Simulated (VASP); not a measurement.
TiWN, 3 atoms in the cell. The structure is hexagonal, space group P-6m2 (No. 187). Conventional cell: a = 4.184 Å, b = 4.184 Å, c = 2.708 Å, α = 90.00°, β = 90.00°, γ = 120.00°. Ti (site symmetry -6m2) has 3 W at 2.42 Å and 2 Ti at 2.71 Å and 6 N at 2.77 Å within 3.2 Å. Within 3.2 Å of W (site symmetry -6m2) lie 3 Ti at 2.42 Å and 2 W at 2.71 Å and 6 N at 2.77 Å. N (site symmetry -6m2) has 2 N at 2.71 Å and 6 Ti at 2.77 Å and 6 W at 2.77 Å within 3.6 Å. 

- Program: VASP 6.6.1
- Task: relaxation of cell and atoms
- Functional: PBE
- Potentials or basis: VASP PAW PBE potentials, release 64 (Ti_sv, W_sv, N)
- Cutoff: 600 eV
- k mesh: 12 × 12 × 18
- Occupations: gaussian, width 0.1 eV
- Spin: no spin polarisation
- Hubbard terms: Ti d U = 2.0 eV
- Dipole correction: no
- Further INCAR settings: ALGO = Normal; EDIFF = 1e-07; IBRION = 2; EDIFFG = -0.01; NSW = 100; ISIF = 3

Potentials or basis: VASP PAW PBE potentials, release 64 (Ti_sv, W_sv, N).

Command:

```sh
$ cat potpaw_PBE.64/Ti_sv/POTCAR potpaw_PBE.64/W_sv/POTCAR potpaw_PBE.64/N/POTCAR > POTCAR
$ mpirun -np 1 vasp_std > vasp.out
```

Hardware: 1 thread of Intel Xeon 6975P-C, with other jobs on the host.

Problem. Estimate the wall time of this run.

Solution. It took 15 min on 1 thread of Intel Xeon 6975P-C, on a shared host, peak memory 0.36 GiB. Counts: scf iterations 87, k points 190, ion steps 8.
